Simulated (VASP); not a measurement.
# In (P6_3/mmc) in VASP: notebook, part 2 of 2

VASP 6.6.1. The steps go on from the part before.

## (4) Single point, PBE+D3(BJ) (uniaxial strain along c: -1.5 %, then relaxed in part)

INCAR reads:

```
PREC = Accurate
ENCUT = 520
EDIFF = 1E-6
ISMEAR = 0
SIGMA = 0.1
LREAL = F
LASPH = T
NELM = 80
ALGO = Fast
ISIF = 2
LWAVE = F
LCHARG = F
GGA = PE
IVDW = 12
NBANDS = 20
```

KPOINTS reads:

```
Automatic mesh
0
Gamma
  15 15 8
```

POSCAR reads:

```
In
1.0
    3.3512372633      0.0000000000      0.0000000000
   -1.6756186317      2.9022566042      0.0000000000
    0.0000000000      0.0000000000      5.3863902106
In
2
Direct
    0.3333333323      0.6666666677      0.2500000000
    0.6666666677      0.3333333323      0.7500000000
```

Potentials or basis: VASP PAW PBE potentials, release 64 (In_d).

The run is started by

```bash
$ cat potpaw_PBE.64/In_d/POTCAR > POTCAR
$ mpirun -np 1 vasp_std > vasp.out
```

OUTCAR:

```text
PREC = Accurate
   ENCUT = 520
   EDIFF = 1E-6
   ISMEAR = 0
   LREAL = F
   LASPH = T
   NELM = 80
   ISIF = 2
   GGA = PE
   IVDW = 12
 IVDW          = 12

 ion  position               nearest neighbor table
   1  0.333  0.667  0.250-   2 3.32   2 3.32   2 3.32   2 3.32   2 3.32   2 3.32
   2  0.667  0.333  0.750-   1 3.32   1 3.32   1 3.32   1 3.32   1 3.32   1 3.32

  LATTYP: Found a hexagonal cell.
 ALAT       =     3.3512372633
 C/A-ratio  =     1.6072840528

  Lattice vectors:

 A1 = (   3.3512372633,   0.0000000000,   0.0000000000)
 A2 = (  -1.6756186317,   2.9022566042,   0.0000000000)
 A3 = (   0.0000000000,   0.0000000000,   5.3863902106)

Analysis of symmetry for initial positions (statically):
=====================================================================
 Subroutine PRICEL returns:
 Original cell was already a primitive cell.

 Routine SETGRP: Setting up the symmetry group for a
 hexagonal supercell.

 Subroutine GETGRP returns: Found 24 space group operations
 (whereof 12 operations were pure point group operations)
 out of a pool of 24 trial point group operations.

The static configuration has the point symmetry D_3d.
 The point group associated with its full space group is D_6h.

Analysis of symmetry for dynamics (positions and initial velocities):
=====================================================================
 Subroutine PRICEL returns:
 Original cell was already a primitive cell.

 Routine SETGRP: Setting up the symmetry group for a
 hexagonal supercell.

 Subroutine GETGRP returns: Found 24 space group operations
 (whereof 12 operations were pure point group operations)
 out of a pool of 24 trial point group operations.

The dynamic configuration has the point symmetry D_3d.
 The point group associated with its full space group is D_6h.

 Subroutine INISYM returns: Found 24 space group operations
 (whereof 12 operations are pure point group operations),
 and found     1 'primitive' translations

----------------------------------------------------------------------------------------

                                     Primitive cell

  volume of cell :      52.3888

  direct lattice vectors                    reciprocal lattice vectors
     3.351237263  0.000000000  0.000000000     0.298397255  0.172279735  0.000000000
    -1.675618632  2.902256604  0.000000000     0.000000000  0.344559471  0.000000000
     0.000000000  0.000000000  5.386390211     0.000000000  0.000000000  0.185653092

  length of vectors
     3.351237263  3.351237263  5.386390211     0.344559471  0.344559471  0.185653092

  position of ions in fractional coordinates (direct lattice)
     0.333333332  0.666666668  0.250000000
     0.666666668  0.333333332  0.750000000

  ion indices of the primitive-cell ions
   primitive index   ion index
                 1           1
                 2           2

----------------------------------------------------------------------------------------

 KPOINTS: Automatic mesh

Automatic generation of k-mesh.
 Grid dimensions read from file:
 generate k-points for:   15   15    8

 Generating k-lattice:

  Cartesian coordinates                     Fractional coordinates (reciprocal lattice)
     0.019893150  0.011485316  0.000000000     0.066666667  0.000000000  0.000000000
     0.000000000  0.022970631  0.000000000     0.000000000  0.066666667  0.000000000
     0.000000000  0.000000000  0.023206637     0.000000000  0.000000000  0.125000000

  Length of vectors
     0.022970631  0.022970631  0.023206637

  Shift w.r.t. Gamma in fractional coordinates (k-lattice)
     0.000000000  0.000000000  0.000000000

 Subroutine IBZKPT returns following result:
 ===========================================

 Found    135 irreducible k-points:

 Following reciprocal coordinates:
            Coordinates               Weight
  0.000000  0.000000  0.000000      1.000000
  0.066667  0.000000  0.000000      6.000000
  0.133333 -0.000000  0.000000      6.000000
  0.200000  0.000000  0.000000      6.000000
  0.266667 -0.000000  0.000000      6.000000
  0.333333  0.000000  0.000000      6.000000
[... 16 lines left out ...]
  0.333333  0.200000  0.000000     12.000000
  0.400000  0.200000  0.000000      6.000000
 [... further k-points ...]
   k-points           NKPTS =    135   k-points in BZ     NKDIM =    135   number of bands    NBANDS=     20
   number of dos      NEDOS =    301   number of ions     NIONS =      2
   total plane-waves  NPLWV =  31360
   dimension x,y,z NGX =    28 NGY =   28 NGZ =   40
   dimension x,y,z NGXF=    56 NGYF=   56 NGZF=   80
   ions per type =               2
   NGX,Y,Z   is equivalent  to a cutoff of  13.89, 13.89, 12.35 a.u.
   NGXF,Y,Z  is equivalent  to a cutoff of  27.78, 27.78, 24.69 a.u.
 SYSTEM =  unknown system
   PREC   = accura    normal or accurate (medium, high low for compatibility)
   ISTART =      0    job   : 0-new  1-cont  2-samecut
   ICHARG =      2    charge: 1-file 2-atom 10-const
   ISPIN  =      1    spin polarized calculation?
   LNONCOLLINEAR =      F non collinear calculations
   LSORBIT =      F    spin-orbit coupling
   LASPH  =      T    aspherical Exc in radial PAW
   ENCUT  =  520.0 eV  38.22 Ry    6.18 a.u.   6.23  6.23 10.02*2*pi/ulx,y,z
   NELM   =     80;   NELMIN=  2; NELMDL= -5     # of ELM steps
   EDIFF  = 0.1E-05   stopping-criterion for ELM
   LREAL  =      F    real-space projection
   EDIFFG = 0.1E-04   stopping-criterion for IOM
   NSW    =      0    number of steps for IOM
   IBRION =     -1    ionic relax: 0-MD 1-quasi-New 2-CG
   NFREE  =      0    steps in history (QN), initial steepest desc. (CG)
   ISIF   =      2    stress and relaxation
   ISYM   =      2    0-nonsym 1-usesym 2-fastsym
   POTIM  = 0.5000    time-step for ionic-motion
   TEBEG  =    0.0;   TEEND  =   0.0 temperature during run
   PSTRESS=    0.0 pullay stress
   NELECT =      26.0000    total number of electrons
   NUPDOWN=      -1.0000    fix difference up-down
   EMIN   =  10.00;   EMAX   =-10.00  energy-range for DOS
   EFERMI =   0.00;   METHOD = LEGACY
   ISMEAR =     0;   SIGMA  =   0.10  broadening in eV -4-tet -1-fermi 0-gaus
   EFERMI_NEDOS =   21; number of points for ismear=-14 and -15
   IALGO  =     68    algorithm
   IMIX   =      4    mixing-type and parameters
     AMIX     =   0.40;   BMIX     =  1.00
     AMIX_MAG =   1.60;   BMIX_MAG =  1.00
  volume/ion in A,a.u.               =      26.19       176.77
  Fermi-wavevector in a.u.,A,eV,Ry     =   1.296143  2.449356 22.857617  1.679987
  Thomas-Fermi vector in A             =   2.427618
   LORBIT       =      0    0 simple, 1 ext, 2 COOP (PROOUT), +10 PAW based schemes
   GGA     = PE    functional components
   LHFCALC =     F    Hartree Fock is set to
   AEXX    =    0.0000 exact exchange contribution
   IVDW    =    12    specifies the selected vdW correction
   LEPSILON=     F    determine dielectric tensor
   LRPA    =     F    only Hartree local field effects (RPA)
 non-spin polarized calculation
 RMM-DIIS sequential band-by-band and
 Gauss-broadening in eV      SIGMA  =   0.10
  energy-cutoff  :      520.00
  volume of cell :       52.39
 maximum number of plane-waves:      1430
 NGX is ok and might be reduce to    28

 number of electron      26.0000003 magnetization

 Free energy of the ion-electron system (eV)
  ---------------------------------------------------
  ext. energy  EPLUGINS =         0.00000000
  ---------------------------------------------------
  free energy    TOTEN  =        -5.09262492 eV

  energy without entropy =       -5.08831630  energy(sigma->0) =       -5.09047061

 E-fermi :   7.5627     XC(G=0): -10.2477

 val. band max:        7.5025438221   @ k =   0.4000   0.1333   0.0000
 cond. band min:       7.5646509267   @ k =   0.2667   0.2000   0.0000
 fundamental gap:      0.0621071046
 Fermi energy:         7.5626949628

 k-point     1 :       0.0000    0.0000    0.0000
  band No.  band energies     occupation
      1      -7.1875      2.00000
      2      -7.1094      2.00000
      3      -7.0912      2.00000
      4      -7.0912      2.00000
      5      -7.0606      2.00000
      6      -7.0606      2.00000
[... 12 lines left out ...]
     19      18.5997      0.00000
[... 513 lines left out ...]
      4      -7.0692      2.00000
      5      -7.0006      2.00000
      6      -6.9618      2.00000
[... 12 lines left out ...]
     19      14.3600      0.00000
     20      19.3362      0.00000

 [... further k-points ...]

------------------------ aborting loop because EDIFF is reached ----------------------------------------

 Edisp (eV)   -0.67535

 E8    (eV) :    -0.3371

  FORCE on cell =-STRESS in cart. coord.  units (eV):
  Direction    XX          YY          ZZ          XY          YZ          ZX
  --------------------------------------------------------------------------------------
  -------------------------------------------------------------------------------------
  Total      -0.01293    -0.01293     0.11997     0.00000     0.00000     0.00000
  in kB      -0.39551    -0.39551     3.66893     0.00000     0.00000     0.00000
  external pressure =        0.96 kB  Pullay stress =        0.00 kB

 VOLUME and BASIS-vectors are now :
 -----------------------------------------------------------------------------
  energy-cutoff  :      520.00
  volume of cell :       52.39
      direct lattice vectors                 reciprocal lattice vectors
     3.351237263  0.000000000  0.000000000     0.298397255  0.172279735  0.000000000
    -1.675618632  2.902256604  0.000000000     0.000000000  0.344559471  0.000000000
     0.000000000  0.000000000  5.386390211     0.000000000  0.000000000  0.185653092

 POSITION                                       TOTAL-FORCE (eV/Angst)
 -----------------------------------------------------------------------------------
     -0.00000      1.93484      1.34660         0.000000     -0.000000      0.000000
      1.67562      0.96742      4.03979        -0.000000      0.000000      0.000000
 -----------------------------------------------------------------------------------
    total drift:                               -0.000001      0.000000      0.000000

  FREE ENERGIE OF THE ION-ELECTRON SYSTEM (eV)
  ---------------------------------------------------
  free  energy   TOTEN  =        -5.7679768502 eV

  energy  without entropy=       -5.7636682360  energy(sigma->0) =       -5.76582254
```

stdout:

```text
POSCAR found type information on POSCAR In
 POSCAR found :  1 types and       2 ions
 scaLAPACK will be used
 LDA part: xc-table for (Slater+PW92), standard interpolation
 POSCAR, INCAR and KPOINTS ok, starting setup
 FFT: planning ... GRIDC
 FFT: planning ... GRID_SOFT
 FFT: planning ... GRID
 WAVECAR not read
 entering main loop
WARNING in EDDRMM: call to ZHEGV failed, returncode =   8  4     18
WARNING in EDDRMM: call to ZHEGV failed, returncode =   6  3     17
```

Run time: 97 s. Hardware: 1 thread of AMD EPYC 9R45 (Zen 5), shared host; peak memory 0.23 GiB.

Results:

```yaml
Free_energy: -5.7680 eV
Pressure: 0.1 GPa
Band_gap_on_the_k_mesh: zero (bands 13 and 14 overlap by 6.39 eV)
Dispersion_energy_per_atom: -0.338 eV
```

Stress tensor (GPa, compression positive):
```
-0.04  0.00  0.00
 0.00 -0.04  0.00
 0.00  0.00  0.37
```

Caveat: the cell differs from its parent crystal (uniaxial strain along c: -1.5 %, then relaxed in part); spin-orbit coupling is left out, which moves the levels of the heavy elements.

## (5) Overview

```tsv
cell	further INCAR settings	gap on the mesh (eV)	pressure (GPa)
a = 3.366, b = 3.366, c = 5.222 Å, angles 90.0, 90.0, 120.0°, 2 atoms	ALGO = Fast; EDIFF = 1e-07; NBANDS = 20	none	1.2
a = 3.341, b = 3.341, c = 5.386 Å, angles 90.0, 90.0, 120.0°, 2 atoms	ALGO = Fast; EDIFF = 1e-06; NBANDS = 20	none	0.3
a = 3.351, b = 3.351, c = 5.386 Å, angles 90.0, 90.0, 120.0°, 2 atoms	ALGO = Fast; EDIFF = 1e-06; NBANDS = 20	none	0.1
```

Alike in all rows: task single point; level PBE+D3(BJ); potentials or basis VASP PAW PBE potentials, release 64 (In_d); no spin polarisation; k mesh 15 × 15 × 8; cutoff (eV) 520; smearing gaussian 0.1 eV.

Caveats: spin-orbit coupling is left out, which moves the levels of the heavy elements.

Absolute energies hang on the potentials; compare differences alone.

The gap in the log of VASP goes by the Fermi energy; the results here count the filled bands.